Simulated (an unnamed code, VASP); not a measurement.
**One calculation of CuP, two programs**

File POSCAR:

```
CuP
1.0
    0.0139495393      2.4469911570      2.3854249830
    2.4492633190     -0.0165591149      2.4159336373
    2.4118336272      2.4400701193      0.0208705769
Cu P
1 1
Direct
    0.4808496244      0.4879604287      0.4953773018
    0.0191503756      0.0120395713      0.0046226982
```

File INCAR.step1:

```
SYSTEM = CuP
PREC     = Accurate       ! precision mode
ENCUT    = 520            ! plane-wave cutoff, eV
ISMEAR   = 0              ! smearing method
SIGMA    = 0.05           ! smearing width, eV
LREAL    = .FALSE.        ! projectors in reciprocal space
LASPH    = .TRUE.         ! aspherical terms in the spheres
NELM     = 60             ! most SCF steps
NBANDS   = 15             ! bands
GGA      = PE             ! functional
ALGO     = Normal         ! electronic algorithm
EDIFF    = 1E-4           ! SCF threshold, eV
LWAVE    = .TRUE.         ! write WAVECAR
LCHARG   = .FALSE.        ! write CHGCAR
```

The input INCAR.step2:

```
SYSTEM = CuP
PREC     = Accurate       ! precision mode
ENCUT    = 520            ! plane-wave cutoff, eV
EDIFF    = 1E-6           ! SCF threshold, eV
ISMEAR   = 0              ! smearing method
SIGMA    = 0.05           ! smearing width, eV
LREAL    = .FALSE.        ! projectors in reciprocal space
LASPH    = .TRUE.         ! aspherical terms in the spheres
NELM     = 60             ! most SCF steps
ALGO     = Normal         ! electronic algorithm
ISIF     = 2              ! what is computed and relaxed
LWAVE    = .FALSE.        ! write WAVECAR
LCHARG   = .FALSE.        ! write CHGCAR
METAGGA  = R2SCAN         ! meta-GGA
LMIXTAU  = .TRUE.       
NBANDS   = 15             ! bands
ISTART   = 1
```

Contents of KPOINTS:

```
regular mesh
0
G
  12 12 12
  0 0 0
```

Input for the unnamed code:

```yaml
crystal:
  lattice:
    - [0.0139495393, 2.446991157, 2.385424983]
    - [2.449263319, -0.0165591149, 2.4159336373]
    - [2.4118336272, 2.4400701193, 0.0208705769]
  atoms:
    - { symbol: Cu, position: [0.4808496244, 0.4879604287, 0.4953773018] }
    - { symbol: P, position: [0.0191503756, 0.0120395713, 0.0046226982] }
basis:
  ecutwfc: 500
  ecutrho_ratio: 4
kpoints:
  mp_grid: { grid: [12, 12, 12] }
hamiltonian:
  xc: r2scan
scf:
  occupations: { method: gaussian, width: 0.05 }
output:
  forces: true
  stress: true
  eigenvalues: true
```

Change from the starting cell: all atoms moved at random (sigma 0.1 Å), cell strained at random (1 %).

Alike in both runs: task single point; functional r2SCAN; k mesh 12 × 12 × 12; occupations gaussian, width 0.05 eV; no spin polarisation.

```csv
,VASP,unnamed code
version,VASP 6.6.1,unnamed code
potentials or method,"VASP PAW PBE potentials, release 64 (Cu, P), cutoff 520 eV","scalar-relativistic, plane waves, PAW"
valence electrons in the cell,16,24
```

```csv
,VASP,unnamed code,unnamed code less VASP
gap on the k mesh at the Fermi level (eV),none,none,-
pressure (GPa),0.6,0.4,-0.13
"traceless stress, the component that is largest in VASP (GPa)",3.97,3.99,+0.021
rms of the force components (eV/Å),0.496,0.503,+0.0065
```

VASP's potentials were made for PBE, not for r2SCAN. Atom by atom the forces differ by 0.007 eV/Å (rms over components). A gap of «none» marks a metal or a gap that the smearing closes. VASP's potentials hold 16 valence electrons a cell and the unnamed code's 24, so a difference there can come from the potentials and not from the codes.

Cost of the runs:

|  | unnamed code | VASP |
| --- | --- | --- |
| wall time | 42 s | not given |
| run on | 2 threads | 1 core |
| processor | Arm Neoverse V2 | virtual AMD Turin |
| launch command | `dft run input.yaml --threads 2 --pin off --max-ram 2662MiB --backend cpu --events-out ev --progress --plain --runs-dir out` | `mpirun -np 1 vasp_std > vasp.out` |

Each run was timed once on a shared host, so it is rough. A time includes anything else that the run computed. The unnamed code was a development build.
